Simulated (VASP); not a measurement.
Wanted: the native input for a VASP 6.6.1 run.

| Quantity | Value |
| --- | --- |
| Task | single point |
| Functional | PBE |
| Dispersion | D3(BJ) |
| Potentials or basis | VASP PAW PBE potentials, release 64 (Al, N) |
| Cutoff | 520 eV |
| k mesh | 5 × 6 × 1 |
| Occupations | gaussian, width 0.05 eV |
| Spin | no spin polarisation |
| Dipole correction | yes |
| Further INCAR settings | LREAL = Auto; ALGO = Normal; EDIFF = 1e-06; NBANDS = 52 |

The structure of Al4N5 lies in POSCAR:

```
Al4N5
1.0
    6.2178777932      0.0000000000      0.0000000000
    0.0000000000      4.9778062151      0.0000000000
    0.0000000000      0.0000000000     22.0612415661
Al N
8 10
Direct
    0.0000000000      0.9984444684      0.1813134582
    0.5000000000      0.9984444684      0.1813134582
    0.2500000000      0.4984444684      0.2219944576
    0.7500000000      0.4984444684      0.2219944576
    0.2500000000      0.9927115344      0.3083994001
    0.7500000000      0.9927115344      0.3083994001
    0.0000000000      0.4640676885      0.3340308200
    0.5000000000      0.4640676885      0.3340308200
    0.0000000000      0.6165555316      0.1813134582
    0.5000000000      0.6165555316      0.1813134582
    0.2500000000      0.1165555316      0.2219944576
    0.7500000000      0.1165555316      0.2219944576
    0.2500000000      0.6144481599      0.3071137031
    0.7500000000      0.6144481599      0.3071137031
    0.0000000000      0.1109285761      0.3427387141
    0.5000000000      0.1109285761      0.3427387141
    0.0000000000      0.6109285761      0.4741909713
    0.0000000000      0.6109285761      0.5240521723
```

The input as run:

INCAR

```
SYSTEM = Al4N5
PREC = Accurate ; ENCUT = 520
EDIFF = 1E-6 ; ISMEAR = 0
SIGMA = 0.05 ; LREAL = Auto
LASPH = .True. ; NELM = 80
ALGO = Normal ; ISIF = 2
LWAVE = .False. ; LCHARG = .True.
LDIPOL = .True. ; IDIPOL = 3
DIPOL = 0.5 0.5 0.289 ; GGA = PE
IVDW = 12 ; LELF = .True.
LVHAR = .True. ; LVACPOTAV = .True.
NBANDS = 52
```

KPOINTS

```
regular mesh
0
Gamma
  5 6 1
  0 0 0
```

Potentials or basis: VASP PAW PBE potentials, release 64 (Al, N).

Run with:

```sh
$ cat potpaw_PBE.64/Al/POTCAR potpaw_PBE.64/N/POTCAR > POTCAR
$ mpirun -np 1 vasp_std > vasp.out
```

Results of the run:

- Largest force: 2.740 eV/Å
- Band gap on the k mesh: 1.46 eV (least direct gap 1.48 eV)
- Dispersion energy per atom: -0.157 eV

Caveat: the standard files for N, O and F lose accuracy on very short bonds.

It took 19 min on 1 thread of Intel Xeon 8259CL, with other jobs on the host, peak memory 0.78 GiB.
